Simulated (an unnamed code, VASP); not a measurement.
**SbBr2: VASP beside the unnamed code**

```xyz
3
Lattice="2.3150 1.3366 6.3014 -2.3150 1.3366 6.3014 0.0000 -2.6731 6.3014" Properties=species:S:1:pos:R:3 pbc="T T T"
Sb    0.0000    0.0000    0.0000
Br    0.0000    0.0000   13.9424
Br    0.0000    0.0000    4.9617
```

Alike in both runs: functional PBE; k mesh 12 × 12 × 12; occupations gaussian, width 0.1 eV; no spin polarisation.

The unnamed code relaxed the structure, and its values are those at the end. VASP's run is a single point on that final structure, the one shown.

|  | VASP | unnamed code |
| --- | --- | --- |
| version | VASP 6.6.1 | unnamed code |
| potentials or method | VASP PAW PBE potentials, release 64 (Sb, Br) | scalar-relativistic, plane waves, PAW |
| plane-wave cutoff (eV) | 520 | 420 |
| valence electrons in the cell | 19 | 29 |

The unnamed code gave:

* gap on the k mesh at the Fermi level (eV): none
* pressure (GPa): 0.0
* rms of the force components (eV/Å): 0.000

Q: Which values does VASP return?

A: gap on the k mesh at the Fermi level (eV): none; pressure (GPa): -0.1; rms of the force components (eV/Å): 0.006.

A gap of «none» marks a metal or a gap that the smearing closes. With one functional, cell and mesh, what is left measures potentials, basis and numerics. VASP's potentials hold 19 valence electrons a cell and the unnamed code's 29, so a difference there can come from the potentials and not from the codes.

Neither program's run includes spin-orbit coupling.

How long it took:

- unnamed code: 52 s of wall time on 1 thread of an Intel Xeon 6975P-C (Granite Rapids), started by `dft run input.yaml --threads 1 --pin off --max-ram 2560MiB --backend cpu --events-out ev --progress --plain --runs-dir out`.

Each run was timed once on a host shared with other jobs, which can slow it. The unnamed code's time covers its whole relaxation, of 4 steps. The unnamed code was a development build. These times show the scale of the cost.
